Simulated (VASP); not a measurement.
# SnO (Cmce) in VASP: a series of runs

SnO is run at these levels: PBE; tasks: single point.

All numbers are computed with VASP 6.6.1; they aren't measurements. Logs are shortened: lines on timing, memory, paths and dates and some standing lists are left out, and cuts for length are marked.

**1. The cell of the first run**

The structure is orthorhombic, space group Cmce (No. 64). The conventional cell has a = 5.474 Å, b = 5.476 Å, c = 10.222 Å, α = 90.00°, β = 90.00°, γ = 90.00°. Sn (site symmetry m) has 4 O at 2.25 to 2.26 Å within 3.0 Å. Within 3.0 Å of O (site symmetry 2) lie 4 Sn at 2.25 to 2.26 Å and 4 O at 2.74 Å.

**2. Single point, PBE**

File INCAR:

```
SYSTEM = SnO
PREC = Accurate
ENCUT = 520
EDIFF = 1E-6
ISMEAR = 0
SIGMA = 0.02
LREAL = .False.
LASPH = .True.
NELM = 100
ALGO = Normal
ISIF = 2
LWAVE = .False.
LCHARG = .False.
GGA = PE
NBANDS = 50
```

File KPOINTS:

```
Automatic mesh
0
Gamma
  1 1 1
  0 0 0
```

File POSCAR:

```
SnO
1.0
    2.7369120000     -2.7377960000      0.0000000000
    2.7369120000      2.7377960000      0.0000000000
    0.0000000000      0.0000000000     10.2219600000
Sn O
4 4
Direct
    0.7365470000      0.2634530000      0.8638580000
    0.2634530000      0.7365470000      0.1361420000
    0.7634530000      0.2365470000      0.3638580000
    0.2365470000      0.7634530000      0.6361420000
    0.2619440000      0.2380560000      0.2500000000
    0.7380560000      0.7619440000      0.7500000000
    0.2380560000      0.2619440000      0.7500000000
    0.7619440000      0.7380560000      0.2500000000
```

Potentials or basis: VASP PAW PBE potentials, release 64 (Sn_d, O).

The run is started by

```
$ cat potpaw_PBE.64/Sn_d/POTCAR potpaw_PBE.64/O/POTCAR > POTCAR
$ mpirun -np 1 vasp_gam > vasp.out
```

OUTCAR:

```text
SYSTEM = SnO
   PREC = Accurate
   ENCUT = 520
   EDIFF = 1E-6
   ISMEAR = 0
   LREAL = .False.
   LASPH = .True.
   NELM = 100
   ISIF = 2
   GGA = PE

 ion  position               nearest neighbor table
   1  0.737  0.263  0.864-   6 2.25   7 2.25   7 2.26   6 2.26   4 3.59   4 3.59   4 3.59   4 3.59

   2  0.263  0.737  0.136-   5 2.25   8 2.25   5 2.26   8 2.26   3 3.59   3 3.59   3 3.59   3 3.59

   3  0.763  0.237  0.364-   5 2.25   8 2.25   8 2.26   5 2.26   2 3.59   2 3.59   2 3.59   2 3.59

   4  0.237  0.763  0.636-   6 2.25   7 2.25   6 2.26   7 2.26   1 3.59   1 3.59   1 3.59   1 3.59

   5  0.262  0.238  0.250-   2 2.25   3 2.25   3 2.26   2 2.26
   6  0.738  0.762  0.750-   1 2.25   4 2.25   1 2.26   4 2.26
   7  0.238  0.262  0.750-   1 2.25   4 2.25   4 2.26   1 2.26
   8  0.762  0.738  0.250-   2 2.25   3 2.25   2 2.26   3 2.26

  LATTYP: Found a base centered orthorhombic cell.
 ALAT       =     5.4738240000
 B/A-ratio  =     1.0003229918
 C/A-ratio  =     1.8674257704

  Lattice vectors:

 A1 = (   2.7369120000,  -2.7377960000,   0.0000000000)
 A2 = (   2.7369120000,   2.7377960000,   0.0000000000)
 A3 = (   0.0000000000,   0.0000000000,  10.2219600000)

Analysis of symmetry for initial positions (statically):
=====================================================================
 Subroutine PRICEL returns:
 Original cell was already a primitive cell.

 Routine SETGRP: Setting up the symmetry group for a
 base centered orthorhombic supercell.

 Subroutine GETGRP returns: Found  8 space group operations
 (whereof  4 operations were pure point group operations)
 out of a pool of  8 trial point group operations.

The static configuration has the point symmetry C_2h.
 The point group associated with its full space group is D_2h.

Analysis of symmetry for dynamics (positions and initial velocities):
=====================================================================
 Subroutine PRICEL returns:
 Original cell was already a primitive cell.

 Routine SETGRP: Setting up the symmetry group for a
 base centered orthorhombic supercell.

 Subroutine GETGRP returns: Found  8 space group operations
 (whereof  4 operations were pure point group operations)
 out of a pool of  8 trial point group operations.

The dynamic configuration has the point symmetry C_2h.
[... 84 lines left out ...]
   LSORBIT =      F    spin-orbit coupling
   LASPH  =      T    aspherical Exc in radial PAW
   ENCUT  =  520.0 eV  38.22 Ry    6.18 a.u.   7.20  7.20 19.01*2*pi/ulx,y,z
   NELM   =    100;   NELMIN=  2; NELMDL= -5     # of ELM steps
   EDIFF  = 0.1E-05   stopping-criterion for ELM
   LREAL  =      F    real-space projection
[... 7 lines left out ...]
   TEBEG  =    0.0;   TEEND  =   0.0 temperature during run
   PSTRESS=    0.0 pullay stress
   NELECT =      80.0000    total number of electrons
   NUPDOWN=      -1.0000    fix difference up-down
   EMIN   =  10.00;   EMAX   =-10.00  energy-range for DOS
   EFERMI =   0.00;   METHOD = LEGACY
   ISMEAR =     0;   SIGMA  =   0.02  broadening in eV -4-tet -1-fermi 0-gaus
   EFERMI_NEDOS =   21; number of points for ismear=-14 and -15
   IALGO  =     38    algorithm
   IMIX   =      4    mixing-type and parameters
     AMIX     =   0.40;   BMIX     =  1.00
     AMIX_MAG =   1.60;   BMIX_MAG =  1.00
  volume/ion in A,a.u.               =      19.15       129.22
  Fermi-wavevector in a.u.,A,eV,Ry     =   1.318346  2.491313 23.647424  1.738037
  Thomas-Fermi vector in A             =   2.448323
   LORBIT       =      0    0 simple, 1 ext, 2 COOP (PROOUT), +10 PAW based schemes
   GGA     = PE    functional components
   LHFCALC =     F    Hartree Fock is set to
   AEXX    =    0.0000 exact exchange contribution
   IVDW    =     0    specifies the selected vdW correction
   LEPSILON=     F    determine dielectric tensor
   LRPA    =     F    only Hartree local field effects (RPA)
 non-spin polarized calculation
 Gauss-broadening in eV      SIGMA  =   0.02
  energy-cutoff  :      520.00
  volume of cell :      153.19
 maximum number of plane-waves:      2056
 NGX is ok and might be reduce to    30

 number of electron      80.0000001 magnetization

 Free energy of the ion-electron system (eV)
  ---------------------------------------------------
  ext. energy  EPLUGINS =         0.00000000
  ---------------------------------------------------
  free energy    TOTEN  =       -38.70271413 eV

  energy without entropy =      -38.70271413  energy(sigma->0) =      -38.70271413

 E-fermi :   6.7424     XC(G=0):  -9.6817

 val. band max:        6.6427225481   @ k =   0.0000   0.0000   0.0000
 cond. band min:       8.2783831132   @ k =   0.0000   0.0000   0.0000
 fundamental gap:      1.6356605651
 Fermi energy:         6.7423937492

 k-point     1 :       0.0000    0.0000    0.0000
  band No.  band energies     occupation
      1     -15.5442      2.00000
      2     -15.5353      2.00000
      3     -15.3759      2.00000
      4     -15.3743      2.00000
      5     -15.3677      2.00000
      6     -15.3556      2.00000
[... 42 lines left out ...]
     49      11.5981      0.00000
     50      11.6373      0.00000

------------------------ aborting loop because EDIFF is reached ----------------------------------------

  FORCE on cell =-STRESS in cart. coord.  units (eV):
  Direction    XX          YY          ZZ          XY          YZ          ZX
  --------------------------------------------------------------------------------------
  -------------------------------------------------------------------------------------
  Total       11.4296769     11.3802892      5.2611410      0.0000000      0.0000000      0.0000000
  in kB      119.5414299    119.0248898     55.0255553      0.0000000      0.0000000      0.0000000
  external PRESSURE =      97.8639583 kB  Pullay stress =       0.0000000 kB

 VOLUME and BASIS-vectors are now :
 -----------------------------------------------------------------------------
  energy-cutoff  :      520.00
  volume of cell :      153.19
      direct lattice vectors                 reciprocal lattice vectors
     2.736912000 -2.737796000  0.000000000     0.182687642 -0.182628655  0.000000000
     2.736912000  2.737796000  0.000000000     0.182687642  0.182628655  0.000000000
     0.000000000  0.000000000 10.221960000     0.000000000  0.000000000  0.097828596

 POSITION                                       TOTAL-FORCE (eV/Angst)
 -----------------------------------------------------------------------------------
      2.73691     -1.29523      8.83032         0.000000     -0.034316     -2.372083
      2.73691      1.29523      1.39164         0.000000      0.034316      2.372083
      2.73691     -1.44256      3.71934         0.000000      0.034316     -2.372083
      2.73691      1.44256      6.50262         0.000000     -0.034316      2.372083
      1.36846     -0.06540      2.55549         0.000000      0.026670      0.000000
      4.10537      0.06540      7.66647         0.000000     -0.026670      0.000000
      1.36846      0.06540      7.66647         0.000000     -0.026670      0.000000
      4.10537     -0.06540      2.55549         0.000000      0.026670      0.000000
 -----------------------------------------------------------------------------------
    total drift:                                0.000000     -0.000000      0.000000

  FREE ENERGIE OF THE ION-ELECTRON SYSTEM (eV)
  ---------------------------------------------------
  free  energy   TOTEN  =       -38.7027141275 eV

  energy  without entropy=      -38.7027141275  energy(sigma->0) =      -38.70271413
```

Run time: 24 s. Hardware: 1 thread of Intel Xeon Platinum 8488C (Sapphire Rapids), shared host; peak memory 0.24 GiB.

Results:

```yaml
Free_energy: -38.7027 eV
Pressure: 9.8 GPa
Largest_force: 2.372 eV/Å
```

Forces in eV/Å, atoms in the order of the input:
```
Sn   0.000 -0.034 -2.372
Sn   0.000  0.034  2.372
Sn   0.000  0.034 -2.372
Sn   0.000 -0.034  2.372
O    0.000  0.027  0.000
O    0.000 -0.027  0.000
O    0.000 -0.027  0.000
O    0.000  0.027  0.000
```

Levels at points of the mesh, in eV from the Fermi level:
```tsv
k point	band 36	band 37	band 38	band 39	band 40	band 41	band 42	band 43	band 44	band 45
(0.00, 0.00, 0.00)	-2.27	-2.24	-2.24	-2.07	-0.10	1.54	1.61	2.55	2.55	3.07
```

Caveat: the k points lie up to 1.62 Å⁻¹ apart, too coarse for converged energies, forces and pressures; spin-orbit coupling is left out, which moves the levels of the heavy elements; forces of over 1 eV/Å act on the atoms, so gaps and moduli don't describe the material at rest.

**3. Single point, PBE**

File INCAR:

```
PREC     = Accurate       # precision mode
ENCUT    = 520            # plane-wave cutoff, eV
EDIFF    = 1E-6           # SCF threshold, eV
ISMEAR   = 0              # smearing method
SIGMA    = 0.02           # smearing width, eV
LREAL    = F              # projectors in reciprocal space
LASPH    = T              # aspherical terms in the spheres
NELM     = 100            # most SCF steps
ALGO     = Normal         # electronic algorithm
ISIF     = 2              # what is computed and relaxed
LWAVE    = F              # write WAVECAR
LCHARG   = F              # write CHGCAR
GGA      = PE             # functional
NBANDS   = 50             # bands
```

File KPOINTS:

```
Automatic mesh
0
Gamma
  2 2 1
```

POSCAR is that of step 2.

Potentials or basis: VASP PAW PBE potentials, release 64 (Sn_d, O).

The run is started by

```
$ cat potpaw_PBE.64/Sn_d/POTCAR potpaw_PBE.64/O/POTCAR > POTCAR
$ mpirun -np 1 vasp_std > vasp.out
```

Run time: 40 s. Hardware: 1 thread of Intel Xeon Platinum 8488C (Sapphire Rapids), shared host; peak memory 0.25 GiB.

The run converged. Its results:

- Free energy: -45.5826 eV
- Pressure: -0.8 GPa
- Largest force: 0.133 eV/Å
- Band gap on the k mesh: 0.53 eV

Forces in eV/Å, atoms in the order of the input:
```
Sn   0.000 -0.013 -0.132
Sn   0.000  0.013  0.132
Sn   0.000  0.013 -0.132
Sn   0.000 -0.013  0.132
O    0.000  0.000  0.000
O    0.000  0.000  0.000
O    0.000  0.000  0.000
O    0.000  0.000  0.000
```

Stress tensor (GPa, compression positive):
```
-0.18  0.00  0.00
 0.00 -0.12  0.00
 0.00  0.00 -2.20
```

Levels at points of the mesh, in eV from the valence-band top:
| k point | band 37 | band 38 | band 39 | band 40 | band 41 | band 42 | band 43 | band 44 |
| --- | --- | --- | --- | --- | --- | --- | --- | --- |
| (0.00, 0.00, 0.00) | -2.81 | -2.81 | -1.94 | 0.00 | 1.76 | 1.90 | 3.34 | 3.35 |
| (0.50, 0.00, 0.00) | -2.33 | -2.33 | -1.52 | -1.52 | 2.43 | 2.43 | 3.01 | 3.01 |
| (0.50, 0.50, 0.00) | -2.17 | -2.17 | -1.77 | -1.74 | 0.53 | 0.55 | 2.61 | 2.63 |

Caveat: the k points lie up to 0.81 Å⁻¹ apart, too coarse for converged energies, forces and pressures; semilocal functionals underestimate gaps, and a narrow one can read as zero; spin-orbit coupling is left out, which moves the levels of the heavy elements.

(Part 1 of 2 ends here.)
